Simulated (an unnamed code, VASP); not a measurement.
# One calculation of GdCu3, two programs

The input INCAR:

```
SYSTEM = GdCu3
ALGO = Normal ; EDIFF = 1E-6
ENCUT = 520 ; GGA = PS
ISIF = 2 ; ISMEAR = 0
ISPIN = 2 ; LASPH = .True.
LCHARG = .False. ; LMAXMIX = 6
LORBIT = 11 ; LREAL = .False.
LWAVE = .False. ; MAGMOM = 7.69 0 0 0
NBANDS = 38 ; NELM = 150
PREC = Accurate ; SIGMA = 0.05
```

Contents of KPOINTS:

```
k-points
0
Gamma
  8 8 8
  0 0 0
```

Contents of POSCAR:

```
GdCu3
1.0
    4.0361002085      0.0000000000      0.0000000000
    0.0000000000      4.0361002085      0.0000000000
    0.0000000000      0.0000000000      4.0361002085
Gd Cu
1 3
Direct
    0.0000000000      0.0000000000      0.0000000000
    0.0000000000      0.5000000000      0.5000000000
    0.5000000000      0.5000000000      0.0000000000
    0.5000000000      0.0000000000      0.5000000000
```

Input for the unnamed code:

```yaml
crystal:
  lattice:
    - [4.0361002085, 0.0, 0.0]
    - [0.0, 4.0361002085, 0.0]
    - [0.0, 0.0, 4.0361002085]
  atoms:
    - { symbol: Gd, position: [0.0, 0.0, 0.0], spin: 7.69 }
    - { symbol: Cu, position: [0.0, 0.5, 0.5] }
    - { symbol: Cu, position: [0.5, 0.5, 0.0] }
    - { symbol: Cu, position: [0.5, 0.0, 0.5] }
basis:
  ecutwfc: 420
  ecutrho_ratio: 4
kpoints:
  mp_grid: { grid: [8, 8, 8] }
hamiltonian:
  xc: pbesol
scf:
  occupations: { method: gaussian, width: 0.05 }
output:
  forces: true
  stress: true
  eigenvalues: true
  populations: true
magnetization:
  spin_polarized: true
```

Alike in both runs: task single point; functional PBEsol; k mesh 8 × 8 × 8; occupations gaussian, width 0.05 eV; collinear spin.

```csv
,VASP,unnamed code
version,VASP 6.6.1,unnamed code
potentials or method,"VASP PAW PBE potentials, release 64 (Gd, Cu)","scalar-relativistic, plane waves, PAW"
plane-wave cutoff (eV),520,420
valence electrons in the cell,51,75
```

The unnamed code gave:

```
gap on the k mesh at the Fermi level (eV)                     : none
pressure (GPa)                                                : 0.0
net moment per atom (μB)                                      : 1.85
size of the moment on the site where the two differ most (μB) : 6.99
```

Task: Estimate VASP's values.

Result: gap on the k mesh at the Fermi level (eV): none; pressure (GPa): 0.4; net moment per atom (μB): 1.85; size of the moment on the site where the two differ most (μB): 6.87.

VASP's potentials were made for PBE, not for PBEsol. Site moments also hang on the region over which each program counts them. A gap of «none» marks a metal or a gap that the smearing closes. With one functional, cell and mesh, what is left measures potentials, basis and numerics. VASP's potentials hold 51 valence electrons a cell and the unnamed code's 75, so a difference there can come from the potentials and not from the codes.

Spin-orbit coupling is off throughout.

Run times:

|  | unnamed code | VASP |
| --- | --- | --- |
| wall time | 16 s | not given |
| run on | 4 threads | 1 core |
| processor | not recorded | AMD EPYC 7R43 (Zen 3) |
| launch command | `dft run input.yaml --threads 4 --pin off --max-ram 4096MiB --backend cpu --events-out ev --progress --plain --runs-dir out` | `mpirun -np 1 vasp_std > vasp.out` |

Each run was timed once on a host shared with other jobs, which can slow it. A time includes anything else that the run computed. The unnamed code was a development build.
